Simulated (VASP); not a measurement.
Write the native input for VASP 6.6.1 that does the following.

```yaml
Task: single point
Functional: PBE
Potentials_or_basis: VASP PAW PBE potentials, release 64 (In_d, Se)
Cutoff: 520 eV
k_mesh: 8 × 8 × 8
Occupations: gaussian, width 0.025 eV
Spin: no spin polarisation
Dipole_correction: no
Further_INCAR_settings: ALGO = Normal; EDIFF = 1e-06; NBANDS = 27
```

The structure of InSe lies in POSCAR:

```
InSe
1.0
    2.0000000000      1.1547005384      8.4400000000
   -2.0000000000      1.1547005384      8.4400000000
    0.0000000000     -2.3094010768      8.4400000000
In Se
2 2
Direct
    0.8886000000      0.8886000000      0.8886000000
    0.0000000000      0.0000000000      0.0000000000
    0.1719000000      0.1719000000      0.1719000000
    0.3835000000      0.3835000000      0.3835000000
```

The input as run:

INCAR

```
SYSTEM = InSe
PREC = Accurate
ENCUT = 520
EDIFF = 1E-6
ISMEAR = 0
SIGMA = 0.025
LREAL = .False.
LASPH = .True.
NELM = 60
ALGO = Normal
ISIF = 2
LWAVE = .False.
LCHARG = .False.
GGA = PE
NBANDS = 27
```

KPOINTS

```
regular mesh
0
Gamma
  8 8 8
  0 0 0
```

Potentials or basis: VASP PAW PBE potentials, release 64 (In_d, Se).

Command:

```console
$ cat potpaw_PBE.64/In_d/POTCAR potpaw_PBE.64/Se/POTCAR > POTCAR
$ mpirun -np 1 vasp_std > vasp.out
```

Results of the run:

```yaml
Pressure: 2.8 GPa
Largest_force: 0.381 eV/Å
Band_gap_on_the_k_mesh: 0.43 eV
```

Caveat: spin-orbit coupling is left out, which moves the levels of the heavy elements.

Wall time 9.2 min on 1 thread of Intel(R) Xeon(R) 6975P-C (Granite Rapids) (shared host), peak memory 0.73 GiB.
